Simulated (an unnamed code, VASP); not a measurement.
**Two plane-wave programs on Hg4S3O**

```
O Hg S
1.0
     5.74565    0.00000    0.00000
     0.00000    5.74565    0.00000
     0.00000    0.00000    5.74565
O Hg S
1 4 3
Direct
  0.00000 0.00000 0.00000
  0.76888 0.76888 0.76888
  0.23112 0.23112 0.76888
  0.23112 0.76888 0.23112
  0.76888 0.23112 0.23112
  0.50000 0.50000 0.00000
  0.50000 0.00000 0.50000
  0.00000 0.50000 0.50000
```

Alike in both runs: task single point; functional PBE; k mesh 4 × 4 × 4; occupations fermi-dirac, width 0.02 eV; no spin polarisation.

```csv
,VASP,unnamed code
version,VASP 6.6.1,unnamed code
potentials or method,"VASP PAW PBE potentials, release 64 (O, Hg, S)","plane waves, PAW"
plane-wave cutoff (eV),520,420
valence electrons in the cell,72,104
```

|  | VASP | unnamed code | unnamed code less VASP |
| --- | --- | --- | --- |
| pressure (GPa) | 2.5 | 2.1 | -0.38 |
| rms of the force components (eV/Å) | 0.059 | 0.049 | -0.0101 |

VASP's potentials hold 72 valence electrons a cell and the unnamed code's 104, so a difference there can come from the potentials and not from the codes.

Neither program's run includes spin-orbit coupling.

How long it took:

- unnamed code: 6.3 s of wall time on 2 threads of an Arm Neoverse V2, started by `dft run input.yaml --threads 2 --pin off --max-ram 3686MiB --backend cpu --events-out ev --progress --plain --runs-dir out`.

Each time is that of a single run on a host shared with other jobs, which can slow it. A run may also have computed things that aren't shown. The unnamed code was a development build.
